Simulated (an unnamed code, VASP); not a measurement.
**One calculation of ReRhO, two programs**

```
Re Rh O
1.0
     2.98036    0.00000    0.00000
     0.00000    2.98036    0.00000
     0.00000    0.00000    4.20537
Re Rh O
1 1 1
Direct
  0.00000 0.00000 0.50000
  0.50000 0.50000 0.00000
  0.50000 0.50000 0.50000
```

Alike in both runs: functional PBE; k mesh 6 × 6 × 4; occupations gaussian, width 0.1 eV; no spin polarisation.

The unnamed code relaxed the structure, and its values are those at the end. VASP's run is a single point on that final structure, the one shown.

```csv
,VASP,unnamed code
version,VASP 6.6.1,unnamed code
potentials or method,"VASP PAW PBE potentials, release 64 (Re, Rh_pv, O)","scalar-relativistic, plane waves, PAW"
plane-wave cutoff (eV),520,420
valence electrons in the cell,28,38
```

|  | VASP | unnamed code | unnamed code less VASP |
| --- | --- | --- | --- |
| gap on the k mesh at the Fermi level (eV) | none | none | - |
| pressure (GPa) | 1.3 | 0.0 | -1.35 |

A gap of «none» marks a metal or a gap that the smearing closes. VASP's potentials hold 28 valence electrons a cell and the unnamed code's 38, so a difference there can come from the potentials and not from the codes.

The k mesh is coarse, so the values compare programs but aren't converged. Neither program's run includes spin-orbit coupling.

How long it took:

|  | unnamed code | VASP |
| --- | --- | --- |
| wall time | 15 s | not given |
| run on | 1 thread | 1 core |
| processor | Arm Neoverse N1 | virtual AMD Turin |
| launch command | `dft run input.yaml --threads 1 --pin off --max-ram 2560MiB --backend cpu --events-out ev --progress --plain --runs-dir out` | `mpirun -np 1 vasp_std > vasp.out` |

Each run was timed once on a host shared with other jobs, which can slow it. The unnamed code's time covers its whole relaxation, of 5 steps. The unnamed code was a development build.
